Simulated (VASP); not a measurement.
# SmH3 in VASP: notebook, part 2 of 2

VASP 6.6.1.

### 3 Single point, PBE

This run uses another cell than the first one, of 9.90 Å³/atom.

Contents of INCAR:

```
ALGO = Normal ; EDIFF = 1E-6
ENCUT = 500 ; GGA = PE
GGA_COMPAT = F ; ISIF = 2
ISMEAR = 0 ; LASPH = T
LCHARG = F ; LMAXMIX = 6
LREAL = F ; LWAVE = F
NBANDS = 15 ; NELM = 200
PREC = Accurate ; SIGMA = 0.1
```

Contents of KPOINTS:

```
k-points
0
Gamma
  4 4 6
```

Contents of POSCAR:

```
SmH3
1.0
    3.4100255853      0.0000000000      0.0000000000
    0.0000000000      3.4100255853      0.0000000000
    0.0000000000      0.0000000000      3.4067286995
Sm H
1 3
Direct
    0.0000000000      0.0000000000      0.0000000000
    0.5000000000      0.5000000000      0.0000000000
    0.5000000000      0.0000000000      0.5000000000
    0.0000000000      0.5000000000      0.5000000000
```

Potentials or basis: VASP PAW PBE potentials, release 64 (Sm_3, H), 4f in core.

The run is started by

```console
$ cat potpaw_PBE.64/Sm_3/POTCAR potpaw_PBE.64/H/POTCAR > POTCAR
$ mpirun -np 1 vasp_std > vasp.out
```

OUTCAR:

```text
EDIFF = 1E-6
   ENCUT = 500
   GGA = PE
   ISIF = 2
   ISMEAR = 0
   LASPH = T
   LREAL = F
   NELM = 200
   PREC = Accurate

 ion  position               nearest neighbor table
   1  0.000  0.000  0.000-
   2  0.500  0.500  0.000-
   3  0.500  0.000  0.500-
   4  0.000  0.500  0.500-

  LATTYP: Found a simple tetragonal cell.
 ALAT       =     3.4100255853
 C/A-ratio  =     0.9990331786

  Lattice vectors:

 A1 = (   3.4100255853,   0.0000000000,   0.0000000000)
 A2 = (   0.0000000000,   3.4100255853,   0.0000000000)
 A3 = (   0.0000000000,   0.0000000000,   3.4067286995)

Analysis of symmetry for initial positions (statically):
=====================================================================
 Subroutine PRICEL returns:
 Original cell was already a primitive cell.

 Routine SETGRP: Setting up the symmetry group for a
 simple tetragonal supercell.

 Subroutine GETGRP returns: Found 16 space group operations
 (whereof 16 operations were pure point group operations)
 out of a pool of 16 trial point group operations.

The static configuration has the point symmetry D_4h.

Analysis of symmetry for dynamics (positions and initial velocities):
=====================================================================
 Subroutine PRICEL returns:
 Original cell was already a primitive cell.

 Routine SETGRP: Setting up the symmetry group for a
 simple tetragonal supercell.

 Subroutine GETGRP returns: Found 16 space group operations
 (whereof 16 operations were pure point group operations)
 out of a pool of 16 trial point group operations.

The dynamic configuration has the point symmetry D_4h.

 Subroutine INISYM returns: Found 16 space group operations
 (whereof 16 operations are pure point group operations),
 and found     1 'primitive' translations
[... 125 lines left out ...]
   AEXX    =    0.0000 exact exchange contribution
   IVDW    =     0    specifies the selected vdW correction
   LEPSILON=     F    determine dielectric tensor
   LRPA    =     F    only Hartree local field effects (RPA)
 non-spin polarized calculation
 Gauss-broadening in eV      SIGMA  =   0.10
  energy-cutoff  :      500.00
  volume of cell :       39.61
 maximum number of plane-waves:      1024
 NGX is ok and might be reduce to    28
   NGX = 13   NGY = 13   NGZ = 13

 number of electron      14.0000000 magnetization

 Free energy of the ion-electron system (eV)
  ---------------------------------------------------
  ext. energy  EPLUGINS =         0.00000000
  ---------------------------------------------------
  free energy    TOTEN  =       -16.26492081 eV

  energy without entropy =      -16.26177840  energy(sigma->0) =      -16.26334961

 E-fermi :   2.5584     XC(G=0): -10.2289

 val. band max:        2.5221173459   @ k =   0.5000   0.0000   0.5000
 cond. band min:       2.6020298218   @ k =   0.5000   0.0000   0.0000
 fundamental gap:      0.0799124760
 Fermi energy:         2.5583707174

 k-point     1 :       0.0000    0.0000    0.0000
  band No.  band energies     occupation
      1     -38.4335      2.00000
      2     -17.4611      2.00000
      3     -17.4598      2.00000
      4     -17.4598      2.00000
      5      -5.1879      2.00000
      6      -0.3077      2.00000
      7      -0.2913      2.00000
      8       8.1050      0.00000
      9       8.1076      0.00000
     10       8.1076      0.00000
     11       8.4393      0.00000
     12       8.4513      0.00000
     13      11.2011      0.00000
     14      11.2011      0.00000
[... 401 lines left out ...]
      2     -18.0794      2.00000
      3     -18.0701      2.00000
      4     -18.0701      2.00000
      5      -1.8466      2.00000
      6      -1.8466      2.00000
      7      -1.8196      2.00000
      8       6.8564      0.00000
      9       9.9896      0.00000
     10       9.9896      0.00000
     11       9.9900      0.00000
     12      10.1389      0.00000
     13      10.1472      0.00000
     14      12.0623      0.00000
     15      12.0630      0.00000

------------------------ aborting loop because EDIFF is reached ----------------------------------------

  FORCE on cell =-STRESS in cart. coord.  units (eV):
  Direction    XX          YY          ZZ          XY          YZ          ZX
  --------------------------------------------------------------------------------------
  -------------------------------------------------------------------------------------
  Total       -0.0531973     -0.0531973      0.0527612      0.0000000      0.0000000      0.0000000
  in kB       -2.1515304     -2.1515304      2.1338904      0.0000000      0.0000000      0.0000000
  external PRESSURE =      -0.7230568 kB  Pullay stress =       0.0000000 kB

 VOLUME and BASIS-vectors are now :
 -----------------------------------------------------------------------------
  energy-cutoff  :      500.00
  volume of cell :       39.61
      direct lattice vectors                 reciprocal lattice vectors
     3.410025585  0.000000000  0.000000000     0.293252932  0.000000000  0.000000000
     0.000000000  3.410025585  0.000000000     0.000000000  0.293252932  0.000000000
     0.000000000  0.000000000  3.406728699     0.000000000  0.000000000  0.293536729

 POSITION                                       TOTAL-FORCE (eV/Angst)
 -----------------------------------------------------------------------------------
      0.00000      0.00000      0.00000         0.000000      0.000000      0.000000
      1.70501      1.70501      0.00000         0.000000      0.000000      0.000000
      1.70501      0.00000      1.70336         0.000000      0.000000      0.000000
      0.00000      1.70501      1.70336         0.000000      0.000000      0.000000
 -----------------------------------------------------------------------------------
    total drift:                                0.000000     -0.000000     -0.000000

  FREE ENERGIE OF THE ION-ELECTRON SYSTEM (eV)
  ---------------------------------------------------
  free  energy   TOTEN  =       -16.2649208122 eV

  energy  without entropy=      -16.2617784005  energy(sigma->0) =      -16.26334961
```

OSZICAR:

```text
N       E                     dE             d eps       ncg     rms          rms(c)
DAV:   1     0.666652006730E+02    0.66665E+02   -0.60008E+03   720   0.813E+02
DAV:   2    -0.153498117020E+02   -0.82015E+02   -0.78546E+02   916   0.209E+02
DAV:   3    -0.169915311236E+02   -0.16417E+01   -0.16388E+01   783   0.281E+01
DAV:   4    -0.169961894079E+02   -0.46583E-02   -0.46581E-02   895   0.186E+00
DAV:   5    -0.169962162090E+02   -0.26801E-04   -0.26801E-04   818   0.127E-01    0.685E+00
DAV:   6    -0.163537377731E+02    0.64248E+00   -0.45983E-01   783   0.517E+00    0.355E+00
DAV:   7    -0.162691648365E+02    0.84573E-01   -0.45498E-01   797   0.368E+00    0.872E-01
DAV:   8    -0.162756845138E+02   -0.65197E-02   -0.86064E-02   776   0.226E+00    0.646E-01
DAV:   9    -0.162649545507E+02    0.10730E-01   -0.39369E-02   804   0.113E+00    0.746E-02
DAV:  10    -0.162650431851E+02   -0.88634E-04   -0.71784E-04   797   0.169E-01    0.705E-02
DAV:  11    -0.162649238021E+02    0.11938E-03   -0.28623E-04   818   0.115E-01    0.141E-02
DAV:  12    -0.162649210306E+02    0.27715E-05   -0.27350E-05   839   0.328E-02    0.346E-03
DAV:  13    -0.162649208122E+02    0.21838E-06   -0.73998E-07   651   0.625E-03
   1 F= -.16264921E+02 E0= -.16263350E+02  d E =-.314241E-02
```

It took 8.7 s on 1 thread of AMD EPYC 9R45 (Zen 5), shared host; peak memory 0.13 GiB.

Results:

| Quantity | Value |
| --- | --- |
| Free energy | -16.2649 eV |
| Pressure | -0.1 GPa |
| Band gap on the k mesh | zero (bands 7 and 8 overlap by 0.10 eV) |

Levels at points of the mesh, in eV from the Fermi level:
```tsv
k point	band 5	band 6	band 7	band 8	band 9	band 10
(0.00, 0.00, 0.00)	-7.75	-2.87	-2.85	5.55	5.55	5.55
(0.50, 0.00, 0.00)	-4.87	-4.12	0.04	0.15	2.44	2.44
(0.50, 0.50, 0.00)	-5.13	-2.04	-2.04	-0.05	3.10	3.10
(0.00, 0.00, 0.50)	-4.85	-4.13	0.05	0.13	2.42	2.42
(0.50, 0.00, 0.50)	-5.15	-2.03	-2.01	-0.04	3.09	3.10
(0.50, 0.50, 0.50)	-4.40	-4.40	-4.38	4.30	7.43	7.43
```

Caveat: the k points lie up to 0.46 Å⁻¹ apart; spin-orbit coupling is left out, which moves the levels of the heavy elements; the 4f electrons are frozen in the core, so they carry no moment and show no levels. Spin polarisation is off, so any magnetic state and its effect on volume and gap are missing.

### 4 Relaxation of cell and atoms, PBE

This run uses another cell than the first one, of 9.90 Å³/atom.

Contents of INCAR:

```
SYSTEM = SmH3
PREC = Accurate
ENCUT = 500
EDIFF = 1E-7
ISMEAR = 0
SIGMA = 0.1
LREAL = .False.
LASPH = .True.
NELM = 200
ALGO = Normal
ISIF = 3
LWAVE = .False.
LCHARG = .False.
GGA = PE
IBRION = 2
NSW = 90
EDIFFG = -0.04
GGA_COMPAT = .False.
NELMIN = 4
LMAXMIX = 6
```

Contents of KPOINTS:

```
regular mesh
0
Gamma
  6 6 6
  0 0 0
```

Contents of POSCAR:

```
SmH3
1.0
    3.4089266234      0.0000000000      0.0000000000
    0.0000000000      3.4089266234      0.0000000000
    0.0000000000      0.0000000000      3.4089266234
Sm H
1 3
Direct
    0.0000000000      0.0000000000      0.0000000000
    0.5000000000      0.5000000000      0.0000000000
    0.5000000000      0.0000000000      0.5000000000
    0.0000000000      0.5000000000      0.5000000000
```

The run is started by

```console
$ cat potpaw_PBE.64/Sm_3/POTCAR potpaw_PBE.64/H/POTCAR > POTCAR
$ mpirun -np 1 vasp_std > vasp.out
```

Run time: 6.9 s. Hardware: 1 thread of AMD EPYC 9R45 (Zen 5), shared host; peak memory 0.13 GiB.

The run converged. Its results:

```
Free energy             : -16.2914 eV
Pressure after relaxing : -0.3 GPa
Band gap on the k mesh  : zero (bands 7 and 8 overlap by 0.09 eV)
```

Final structure:
```cif
data_structure
_symmetry_space_group_name_H-M 'P 1'
_symmetry_Int_Tables_number 1
_cell_length_a 3.4089
_cell_length_b 3.4089
_cell_length_c 3.4089
_cell_angle_alpha 90.000
_cell_angle_beta 90.000
_cell_angle_gamma 90.000
_cell_volume 39.61
loop_
_atom_site_label
_atom_site_type_symbol
_atom_site_fract_x
_atom_site_fract_y
_atom_site_fract_z
_atom_site_occupancy
Sm1 Sm 0.00000 0.00000 0.00000 1
H1 H 0.50000 0.50000 0.00000 1
H2 H 0.50000 0.00000 0.50000 1
H3 H 0.00000 0.50000 0.50000 1
```

Levels at points of the mesh, in eV from the Fermi level:
```csv
k point,band 5,band 6,band 7,band 8,band 9,band 10
"(0.00, 0.00, 0.00)",-7.74,-2.85,-2.85,5.54,5.54,5.54
"(0.50, 0.00, 0.00)",-4.86,-4.11,0.04,0.16,2.43,2.43
"(0.50, 0.50, 0.00)",-5.13,-2.02,-2.02,-0.04,3.09,3.09
"(0.50, 0.50, 0.50)",-4.39,-4.39,-4.39,4.31,7.43,7.43
```

Caveat: the relaxation stopped at its first step, so nothing moved; spin-orbit coupling is left out, which moves the levels of the heavy elements; the 4f electrons are frozen in the core, so they carry no moment and show no levels.

### 5 Overview

```csv
task,cell,k mesh,gap on the mesh (eV),pressure (GPa)
single point,"a = 3.402 Å, 4 atoms",6 × 6 × 6,none,0.1
single point,"a = 3.410, b = 3.410, c = 3.407 Å, 4 atoms",4 × 4 × 6,none,-0.1
relaxation of cell and atoms,"relaxed from a = 3.409 Å, 4 atoms",6 × 6 × 6,none,-0.3
```

Alike in all rows: level PBE; potentials or basis VASP PAW PBE potentials, release 64 (Sm_3, H), 4f in core; no spin polarisation; cutoff (eV) 500; smearing gaussian 0.1 eV.

Caveats: some runs use coarse meshes; spin-orbit coupling is left out, which moves the levels of the heavy elements; the 4f electrons are frozen in the core, so they carry no moment and show no levels; the relaxation stopped at its first step, so nothing moved (at least some runs).

Absolute energies hang on the potentials; compare differences alone.

The gap in the log of VASP goes by the Fermi energy; the results here count the filled bands.